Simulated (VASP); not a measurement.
# SnSe2 (P-3m1) in VASP: single point with PBE+D3(BJ)

Aim: the single point of SnSe2 with PBE+D3(BJ).

Everything below comes from runs of VASP 6.6.1. Logs are shortened: lines on timing, memory, paths and dates and some standing lists are left out, and cuts for length are marked.

## Step 1: The cell of the first run

The structure is trigonal, space group P-3m1 (No. 164). The conventional cell has a = 3.840 Å, b = 3.840 Å, c = 6.009 Å, α = 90.00°, β = 90.00°, γ = 120.00°. Within 3.6 Å of Sn (site symmetry -3m) lie 6 Se at 2.73 Å. Within 3.6 Å of Se (site symmetry 3m) lie 3 Sn at 2.73 Å and 3 Se at 3.59 Å.

## Step 2: Single point, PBE+D3(BJ)

INCAR reads:

```
SYSTEM = SnSe2
PREC = Accurate
ENCUT = 500
EDIFF = 1E-6
ISMEAR = 0
SIGMA = 0.02
LREAL = .False.
LASPH = .True.
NELM = 120
ALGO = Normal
ISIF = 2
LWAVE = .False.
LCHARG = .False.
GGA = PE
IVDW = 12
NBANDS = 20
GGA_COMPAT = .False.
```

KPOINTS reads:

```
Automatic mesh
0
Gamma
  12 12 6
  0 0 0
```

POSCAR reads:

```
SnSe2
1.0
    3.8396557822      0.0000000000      0.0000000000
   -1.9198278911      3.3252394492      0.0000000000
    0.0000000000      0.0000000000      6.0094183199
Sn Se
1 2
Direct
    0.0000000000      0.0000000000      0.0000000000
    0.3333333333      0.6666666667      0.2652040069
    0.6666666667      0.3333333333      0.7347959931
```

Potentials or basis: VASP PAW PBE potentials, release 64 (Sn_d, Se).

On the command line:

```
$ cat potpaw_PBE.64/Sn_d/POTCAR potpaw_PBE.64/Se/POTCAR > POTCAR
$ mpirun -np 1 vasp_std > vasp.out
```

OUTCAR:

```text
SYSTEM = SnSe2
   PREC = Accurate
   ENCUT = 500
   EDIFF = 1E-6
   ISMEAR = 0
   LREAL = .False.
   LASPH = .True.
   NELM = 120
   ISIF = 2
   GGA = PE
   IVDW = 12
 IVDW          = 12

 ion  position               nearest neighbor table
   1  0.000  0.000  0.000-   2 2.73   3 2.73   3 2.73   2 2.73   3 2.73   2 2.73
   2  0.333  0.667  0.265-   1 2.73   1 2.73   1 2.73
   3  0.667  0.333  0.735-   1 2.73   1 2.73   1 2.73

  LATTYP: Found a hexagonal cell.
 ALAT       =     3.8396557822
 C/A-ratio  =     1.5650929825

  Lattice vectors:

 A1 = (   3.8396557822,   0.0000000000,   0.0000000000)
 A2 = (  -1.9198278911,   3.3252394492,   0.0000000000)
 A3 = (   0.0000000000,   0.0000000000,   6.0094183199)

Analysis of symmetry for initial positions (statically):
=====================================================================
 Subroutine PRICEL returns:
 Original cell was already a primitive cell.

 Routine SETGRP: Setting up the symmetry group for a
 hexagonal supercell.

 Subroutine GETGRP returns: Found 12 space group operations
 (whereof 12 operations were pure point group operations)
 out of a pool of 24 trial point group operations.

The static configuration has the point symmetry D_3d.

Analysis of symmetry for dynamics (positions and initial velocities):
=====================================================================
 Subroutine PRICEL returns:
 Original cell was already a primitive cell.

 Routine SETGRP: Setting up the symmetry group for a
 hexagonal supercell.

 Subroutine GETGRP returns: Found 12 space group operations
 (whereof 12 operations were pure point group operations)
 out of a pool of 24 trial point group operations.

The dynamic configuration has the point symmetry D_3d.

 Subroutine INISYM returns: Found 12 space group operations
 (whereof 12 operations are pure point group operations),
 and found     1 'primitive' translations

----------------------------------------------------------------------------------------

                                     Primitive cell

  volume of cell :      76.7269

  direct lattice vectors                    reciprocal lattice vectors
     3.839655782  0.000000000  0.000000000     0.260440013  0.150365111  0.000000000
    -1.919827891  3.325239449  0.000000000     0.000000000  0.300730223  0.000000000
     0.000000000  0.000000000  6.009418320     0.000000000  0.000000000  0.166405457

  length of vectors
     3.839655782  3.839655782  6.009418320     0.300730223  0.300730223  0.166405457

  position of ions in fractional coordinates (direct lattice)
     0.000000000  0.000000000  0.000000000
     0.333333333  0.666666667  0.265204007
     0.666666667  0.333333333  0.734795993

  ion indices of the primitive-cell ions
   primitive index   ion index
                 1           1
                 2           2
                 3           3

----------------------------------------------------------------------------------------

 KPOINTS: Automatic mesh

Automatic generation of k-mesh.
 Grid dimensions read from file:
 generate k-points for:   12   12    6

 Generating k-lattice:

  Cartesian coordinates                     Fractional coordinates (reciprocal lattice)
     0.021703334  0.012530426  0.000000000     0.083333333  0.000000000  0.000000000
     0.000000000  0.025060852  0.000000000     0.000000000  0.083333333  0.000000000
     0.000000000  0.000000000  0.027734243     0.000000000  0.000000000  0.166666667

  Length of vectors
     0.025060852  0.025060852  0.027734243

  Shift w.r.t. Gamma in fractional coordinates (k-lattice)
     0.000000000  0.000000000  0.000000000

 Subroutine IBZKPT returns following result:
 ===========================================

 Found    100 irreducible k-points:

 Following reciprocal coordinates:
            Coordinates               Weight
  0.000000  0.000000  0.000000      1.000000
  0.083333 -0.000000  0.000000      6.000000
  0.166667  0.000000  0.000000      6.000000
  0.250000 -0.000000  0.000000      6.000000
  0.333333 -0.000000  0.000000      6.000000
  0.416667 -0.000000  0.000000      6.000000
[... 16 lines left out ...]
  0.166667  0.000000  0.166667      6.000000
  0.000000  0.166667  0.166667      6.000000
 [... further k-points ...]
   k-points           NKPTS =    100   k-points in BZ     NKDIM =    100   number of bands    NBANDS=     20
   number of dos      NEDOS =    301   number of ions     NIONS =      3
   total plane-waves  NPLWV =  37632
   dimension x,y,z NGX =    28 NGY =   28 NGZ =   48
   dimension x,y,z NGXF=    56 NGYF=   56 NGZF=   96
   ions per type =               1   2
   NGX,Y,Z   is equivalent  to a cutoff of  12.12, 12.12, 13.28 a.u.
   NGXF,Y,Z  is equivalent  to a cutoff of  24.25, 24.25, 26.56 a.u.
 SYSTEM =  SnSe2
   PREC   = accura    normal or accurate (medium, high low for compatibility)
   ISTART =      0    job   : 0-new  1-cont  2-samecut
   ICHARG =      2    charge: 1-file 2-atom 10-const
   ISPIN  =      1    spin polarized calculation?
   LNONCOLLINEAR =      F non collinear calculations
   LSORBIT =      F    spin-orbit coupling
   LASPH  =      T    aspherical Exc in radial PAW
   ENCUT  =  500.0 eV  36.75 Ry    6.06 a.u.   7.00  7.00 10.96*2*pi/ulx,y,z
   NELM   =    120;   NELMIN=  2; NELMDL= -5     # of ELM steps
   EDIFF  = 0.1E-05   stopping-criterion for ELM
   LREAL  =      F    real-space projection
   EDIFFG = 0.1E-04   stopping-criterion for IOM
   NSW    =      0    number of steps for IOM
   IBRION =     -1    ionic relax: 0-MD 1-quasi-New 2-CG
   NFREE  =      0    steps in history (QN), initial steepest desc. (CG)
   ISIF   =      2    stress and relaxation
   ISYM   =      2    0-nonsym 1-usesym 2-fastsym
   POTIM  = 0.5000    time-step for ionic-motion
   TEBEG  =    0.0;   TEEND  =   0.0 temperature during run
   PSTRESS=    0.0 pullay stress
   NELECT =      26.0000    total number of electrons
   NUPDOWN=      -1.0000    fix difference up-down
   EMIN   =  10.00;   EMAX   =-10.00  energy-range for DOS
   EFERMI =   0.00;   METHOD = LEGACY
   ISMEAR =     0;   SIGMA  =   0.02  broadening in eV -4-tet -1-fermi 0-gaus
   EFERMI_NEDOS =   21; number of points for ismear=-14 and -15
   IALGO  =     38    algorithm
   IMIX   =      4    mixing-type and parameters
     AMIX     =   0.40;   BMIX     =  1.00
     AMIX_MAG =   1.60;   BMIX_MAG =  1.00
  volume/ion in A,a.u.               =      25.58       172.59
  Fermi-wavevector in a.u.,A,eV,Ry     =   1.141344  2.156828 17.723862  1.302667
  Thomas-Fermi vector in A             =   2.278045
   LORBIT       =      0    0 simple, 1 ext, 2 COOP (PROOUT), +10 PAW based schemes
   GGA     = PE    functional components
   LHFCALC =     F    Hartree Fock is set to
   AEXX    =    0.0000 exact exchange contribution
   IVDW    =    12    specifies the selected vdW correction
   LEPSILON=     F    determine dielectric tensor
   LRPA    =     F    only Hartree local field effects (RPA)
 non-spin polarized calculation
 Gauss-broadening in eV      SIGMA  =   0.02
  energy-cutoff  :      500.00
  volume of cell :       76.73
 maximum number of plane-waves:      1962
   NGX = 13   NGY = 13   NGZ = 21

 number of electron      26.0000015 magnetization

 Free energy of the ion-electron system (eV)
  ---------------------------------------------------
  ext. energy  EPLUGINS =         0.00000000
  ---------------------------------------------------
  free energy    TOTEN  =       -11.80661012 eV

  energy without entropy =      -11.80661012  energy(sigma->0) =      -11.80661012

 E-fermi :   4.6121     XC(G=0):  -9.5639

 val. band max:        4.4478710205   @ k =   0.0833   0.0833   0.0000
 cond. band min:       4.7908498111   @ k =   0.0000   0.4167   0.3333
 fundamental gap:      0.3429787906
 Fermi energy:         4.6121313789

 k-point     1 :       0.0000    0.0000    0.0000
  band No.  band energies     occupation
      1     -16.9743      2.00000
      2     -16.9743      2.00000
      3     -16.9402      2.00000
      4     -16.9290      2.00000
      5     -16.9290      2.00000
      6      -9.5134      2.00000
[... 12 lines left out ...]
     19      13.3035      0.00000
     20      13.3035      0.00000

 k-point     2 :       0.0833   -0.0000    0.0000
  band No.  band energies     occupation
      1     -16.9769      2.00000
      2     -16.9719      2.00000
      3     -16.9384      2.00000
      4     -16.9307      2.00000
      5     -16.9289      2.00000
      6      -9.4472      2.00000
[... 12 lines left out ...]
     19      12.6393      0.00000
     20      13.3550      0.00000

 k-point     3 :       0.1667    0.0000    0.0000
  band No.  band energies     occupation
      1     -16.9846      2.00000
      2     -16.9657      2.00000
      3     -16.9365      2.00000
      4     -16.9317      2.00000
      5     -16.9278      2.00000
      6      -9.2530      2.00000
[... 12 lines left out ...]
     19      12.3586      0.00000
     20      13.4610      0.00000

 k-point     4 :       0.2500   -0.0000    0.0000
  band No.  band energies     occupation
      1     -16.9963      2.00000
      2     -16.9591      2.00000
      3     -16.9414      2.00000
      4     -16.9245      2.00000
      5     -16.9243      2.00000
      6      -8.9464      2.00000
[... 12 lines left out ...]
     19      12.4519      0.00000
     20      13.9022      0.00000

 k-point     5 :       0.3333   -0.0000    0.0000
  band No.  band energies     occupation
      1     -17.0088      2.00000
      2     -16.9552      2.00000
      3     -16.9463      2.00000
      4     -16.9184      2.00000
      5     -16.9163      2.00000
      6      -8.5625      2.00000
[... 12 lines left out ...]
     19      13.2529      0.00000
     20      14.4868      0.00000
[... 353 lines left out ...]
      6      -9.3905      2.00000
[... 12 lines left out ...]
     19      12.6720      0.00000
     20      13.3581      0.00000

 k-point    22 :       0.0000    0.0833    0.1667
  band No.  band energies     occupation
      1     -16.9769      2.00000
      2     -16.9719      2.00000
      3     -16.9384      2.00000
      4     -16.9307      2.00000
      5     -16.9289      2.00000
      6      -9.3905      2.00000
[... 12 lines left out ...]
     19      12.5402      0.00000
     20      12.9698      0.00000

 k-point    23 :       0.1667    0.0000    0.1667
  band No.  band energies     occupation
      1     -16.9846      2.00000
      2     -16.9656      2.00000
      3     -16.9365      2.00000
      4     -16.9317      2.00000
      5     -16.9278      2.00000
      6      -9.1977      2.00000
[... 12 lines left out ...]
     19      12.7942      0.00000
     20      13.1441      0.00000

 k-point    24 :       0.0000    0.1667    0.1667
  band No.  band energies     occupation
      1     -16.9846      2.00000
      2     -16.9657      2.00000
      3     -16.9366      2.00000
      4     -16.9316      2.00000
      5     -16.9278      2.00000
      6      -9.1974      2.00000
[... 12 lines left out ...]
     19      12.1536      0.00000
     20      13.1149      0.00000

 [... further k-points ...]

------------------------ aborting loop because EDIFF is reached ----------------------------------------

 Edisp (eV)   -1.09183

 E8    (eV) :    -0.4779

  FORCE on cell =-STRESS in cart. coord.  units (eV):
  Direction    XX          YY          ZZ          XY          YZ          ZX
  --------------------------------------------------------------------------------------
  -------------------------------------------------------------------------------------
  Total       0.03233     0.03233     0.03760     0.00000     0.00000     0.00000
  in kB       0.67519     0.67519     0.78512     0.00000     0.00000     0.00000
  external pressure =        0.71 kB  Pullay stress =        0.00 kB

 VOLUME and BASIS-vectors are now :
 -----------------------------------------------------------------------------
  energy-cutoff  :      500.00
  volume of cell :       76.73
      direct lattice vectors                 reciprocal lattice vectors
     3.839655782  0.000000000  0.000000000     0.260440013  0.150365111  0.000000000
    -1.919827891  3.325239449  0.000000000     0.000000000  0.300730223  0.000000000
     0.000000000  0.000000000  6.009418320     0.000000000  0.000000000  0.166405457

 POSITION                                       TOTAL-FORCE (eV/Angst)
 -----------------------------------------------------------------------------------
      0.00000      0.00000      0.00000         0.000000      0.000000      0.000000
     -0.00000      2.21683      1.59372         0.000000      0.000000      0.013474
      1.91983      1.10841      4.41570        -0.000000     -0.000000     -0.013474
 -----------------------------------------------------------------------------------
    total drift:                               -0.000000      0.000000     -0.000000

  FREE ENERGIE OF THE ION-ELECTRON SYSTEM (eV)
  ---------------------------------------------------
  free  energy   TOTEN  =       -12.8984448012 eV

  energy  without entropy=      -12.8984448012  energy(sigma->0) =      -12.89844480
```

It took 2 min on 1 thread of Intel Xeon (Emerald Rapids), shared host; peak memory 0.29 GiB.

What came out:

```
Free energy                : -12.8984 eV
Pressure                   : 0.1 GPa
Largest force              : 0.013 eV/Å
Band gap on the k mesh     : 0.34 eV (least direct gap 0.81 eV)
Dispersion energy per atom : -0.364 eV
```

Forces on the atoms (eV/Å):
```
Sn   0.000  0.000  0.000
Se   0.000  0.000  0.013
Se   0.000  0.000 -0.013
```

Levels at points of the mesh, in eV from the valence-band top:
```tsv
k point	band 11	band 12	band 13	band 14	band 15	band 16
(0.00, 0.00, 0.00)	-0.58	-0.58	-0.14	0.68	2.89	4.46
(0.50, 0.00, 0.00)	-2.69	-1.70	-0.40	1.09	3.48	4.87
(0.00, 0.00, 0.50)	-0.91	-0.32	-0.32	2.37	2.75	4.07
(0.50, 0.00, 0.50)	-2.08	-1.13	-1.01	0.59	3.88	4.50
```

Caveat: semilocal functionals underestimate gaps, and a narrow one can read as zero; spin-orbit coupling is left out, which moves the levels of the heavy elements. A k mesh can miss the band edges.
